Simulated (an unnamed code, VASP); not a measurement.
## One calculation of Cu, two programs

```
Cu
1.0
    -1.32948    1.32948    1.41441
     1.32948   -1.32948    1.41441
     1.32948    1.32948   -1.41441
Cu
1
Direct
  0.00000 0.00000 0.00000
```

Change from the starting cell: strain -0.080 along x and y, +0.040 along z, atoms carried along.

Alike in both runs: task single point; functional PBEsol; k mesh 30 × 30 × 30; occupations gaussian, width 0.15 eV; no spin polarisation.

```csv
,VASP,unnamed code
version,VASP 6.6.1,unnamed code
potentials or method,"VASP PAW PBE potentials, release 64 (Cu)","scalar-relativistic, plane waves, PAW"
plane-wave cutoff (eV),520,420
valence electrons in the cell,11,19
```

The unnamed code gave:

```
gap on the k mesh at the Fermi level (eV)                     : none
pressure (GPa)                                                : 29.0
traceless stress, the component that is largest in VASP (GPa) : 0.83
```

Question: Estimate VASP's values.

Answer: gap on the k mesh at the Fermi level (eV): none; pressure (GPa): 29.7; traceless stress, the component that is largest in VASP (GPa): 0.82.

VASP's potentials were made for PBE, not for PBEsol. A gap of «none» marks a metal or a gap that the smearing closes. Both programs put the cell under a high pressure, so it lies far from rest at this level. VASP's potentials hold 11 valence electrons a cell and the unnamed code's 19, so a difference there can come from the potentials and not from the codes.

Run times:

- unnamed code: 21 s of wall time on 2 threads of an Intel Xeon at 2.5 GHz (Skylake/Cascade Lake), started by `dft run input.yaml --threads 2 --pin off --max-ram 5120MiB --backend cpu --events-out ev --progress --plain --runs-dir out`.

Each time is that of a single run on a host shared with other jobs, which can slow it. A run may also have computed things that aren't shown. The unnamed code was a development build. These times show the scale of the cost.
